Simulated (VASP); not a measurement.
Input of a VASP 6.6.1 run:

File INCAR:

```
SYSTEM = Be7S
PREC = Accurate ; ENCUT = 600
EDIFF = 1E-7 ; ISMEAR = 0
SIGMA = 0.2 ; LREAL = .FALSE.
LASPH = .TRUE. ; NELM = 120
ALGO = Normal ; ISIF = 3
LWAVE = .FALSE. ; LCHARG = .FALSE.
GGA = PE ; IBRION = 2
NSW = 36 ; EDIFFG = -0.08
GGA_COMPAT = .FALSE. ; NELMIN = 4
```

The input KPOINTS:

```
regular mesh
0
G
  4 4 4
  0 0 0
```

File POSCAR:

```
Be7S
1.0
   -2.6308641200      2.6308641200      3.2610654600
    2.6308641200     -2.6308641200      3.2610654600
    2.6308641200      2.6308641200     -3.2610654600
Be S
7 1
Direct
    0.7500000000      0.2500000000      0.5000000000
    0.0093891400      0.5093891400      0.0187782900
    0.4906108600      0.9906108600      0.9812217100
    0.4906108600      0.5093891400      0.5000000000
    0.0093891400      0.9906108600      0.5000000000
    0.3288868200      0.3288868200      0.0000000000
    0.6711131800      0.6711131800      0.0000000000
    0.2500000000      0.7500000000      0.5000000000
```

Potentials or basis: VASP PAW PBE potentials, release 64 (Be, S).

Run with:

```console
$ cat potpaw_PBE.64/Be/POTCAR potpaw_PBE.64/S/POTCAR > POTCAR
$ mpirun -np 1 vasp_std > vasp.out
```

(1) What does it give for the space group after relaxing (to 0.1 Å)?

(2) Predict the relaxed cell.

(3) What does it give for the relaxed volume?

(4) Predict the band gap on the k mesh.

Answers

(1) I-4m2 (No. 119).

(2) a = 5.204 Å, b = 5.204 Å, c = 5.204 Å, α = 112.48°, β = 112.48°, γ = 103.61°.

(3) 13.46 Å³/atom.

(4) zero (bands 10 and 11 overlap by 1.69 eV).

Caveat: the k points lie up to 0.37 Å⁻¹ apart in the final cell, too coarse for converged energies and pressures of a metal; the volume moved by over 15 % at a fixed basis, so the end points are rough.

The PBE cell relaxation behind this (8 atoms in its input) took 2.6 min on one MPI rank of Intel Xeon 8481C. The host was shared with other jobs.
